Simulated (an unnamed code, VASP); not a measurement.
# Ti2Si: VASP beside the unnamed code

```
CELL_PARAMETERS angstrom
-0.00292 0.00003 2.65390
4.41144 -0.00009 -0.00473
-0.00039 7.61922 0.00021
ATOMIC_POSITIONS crystal
Ti 0.53455 0.99970 0.33259
Ti 0.46546 0.50037 0.83259
Ti 0.52958 0.49966 0.16745
Ti 0.47044 0.00027 0.66744
Si 0.99964 0.99999 0.99997
Si 0.00032 0.50000 0.49997
```

Change from the starting cell: cell x2, atoms moved at random (sigma 0.1 Å) and cell strained at random (1.5 %), then relaxed without symmetry.

Alike in both runs: functional PBE; k mesh 8 × 6 × 4; occupations gaussian, width 0.2 eV; no spin polarisation.

The unnamed code relaxed the structure, and its values are those at the end. VASP's run is a single point on that final structure, the one shown.

|  | VASP | unnamed code |
| --- | --- | --- |
| version | VASP 6.6.1 | unnamed code |
| potentials or method | VASP PAW PBE potentials, release 64 (Ti_sv, Si), cutoff 520 eV | scalar-relativistic, plane waves, PAW |
| valence electrons in the cell | 56 | 56 |

```tsv
	VASP	unnamed code	unnamed code less VASP
gap on the k mesh at the Fermi level (eV)	none	none	-
pressure (GPa)	-0.1	0.0	+0.11
```

A gap of «none» marks a metal or a gap that the smearing closes.

Cost of the runs:

- unnamed code: 178 s of wall time on 1 thread of an Arm Neoverse V2, started by `dft run input.yaml --threads 1 --pin off --max-ram 2048MiB --backend cpu --events-out ev --progress --plain --runs-dir out`.

Each time is that of a single run on a shared host, so it is rough. The unnamed code's time covers its whole relaxation, of 7 steps. The unnamed code was a development build. These times show the scale of the cost.
